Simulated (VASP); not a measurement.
Set up this calculation in VASP 6.6.1, as the native input.

```yaml
Task: single point
Functional: LDA
Potentials_or_basis: VASP PAW LDA potentials, release 64 (Ba_sv, Cr_sv, F)
Cutoff: 700 eV
k_mesh: 4 × 4 × 4
Occupations: gaussian, width 0.05 eV
Spin: no spin polarisation
Hubbard_terms: Cr d U = 4.0 eV, J = 0.5 eV
Dipole_correction: no
LDAUTYPE: 1
Hund's_J: 0.5
Further_INCAR_settings: ALGO = Normal; EDIFF = 1e-06; NBANDS = 43
```

The structure of BaCrF6 lies in POSCAR:

```
BaCrF6
1.0
    3.6639988200      2.1154107000      2.3789998200
   -3.6639988200      2.1154107000      2.3789998200
    0.0000000000     -4.2308214000      2.3789998200
Ba Cr F
1 1 6
Direct
    0.5000000000      0.5000000000      0.5000000000
    0.0000000000      0.0000000000      0.0000000000
    0.2600000000      0.8970000000      0.2600000000
    0.2600000000      0.2600000000      0.8970000000
    0.8970000000      0.2600000000      0.2600000000
    0.7400000000      0.1030000000      0.7400000000
    0.1030000000      0.7400000000      0.7400000000
    0.7400000000      0.7400000000      0.1030000000
```

One way to write it, as run:

INCAR

```
SYSTEM = BaCrF6
ALGO     = Normal         ! electronic algorithm
EDIFF    = 1E-6           ! SCF threshold, eV
ENCUT    = 700            ! plane-wave cutoff, eV
GGA_COMPAT= .FALSE.      
ISIF     = 2              ! what is computed and relaxed
ISMEAR   = 0              ! smearing method
LASPH    = .TRUE.         ! aspherical terms in the spheres
LCHARG   = .TRUE.         ! write CHGCAR
LDAU     = .TRUE.         ! DFT+U
LDAUJ    = 0 0.5 0      
LDAUL    = -1 2 -1        ! shell
LDAUPRINT= 1            
LDAUTYPE = 1            
LDAUU    = 0 4 0          ! U, eV
LELF     = .TRUE.         ! ELF
LMAXMIX  = 4              ! l up to which the mixer works
LREAL    = .FALSE.        ! projectors in reciprocal space
LVHAR    = .TRUE.       
LWAVE    = .FALSE.        ! write WAVECAR
NBANDS   = 43             ! bands
NELM     = 200            ! most SCF steps
PREC     = Accurate       ! precision mode
SIGMA    = 0.05           ! smearing width, eV
```

KPOINTS

```
k-points
0
G
  4 4 4
  0 0 0
```

Potentials or basis: VASP PAW LDA potentials, release 64 (Ba_sv, Cr_sv, F).

The run is started by

```bash
$ cat potpaw_LDA.64/Ba_sv/POTCAR potpaw_LDA.64/Cr_sv/POTCAR potpaw_LDA.64/F/POTCAR > POTCAR
$ mpirun -np 1 vasp_std > vasp.out
```

It gave:

```yaml
Pressure: -4.6 GPa
Largest_force: 0.485 eV/Å
Band_gap_on_the_k_mesh: 0.16 eV
```

Caveat: the cell stands under tension; spin-orbit coupling is left out, which moves the levels of the heavy elements; the run has no spin polarisation.

Wall time 76 s on 1 thread of Intel(R) Xeon(R) Platinum 8488C (Sapphire Rapids), with other jobs on the host, peak memory 0.26 GiB.
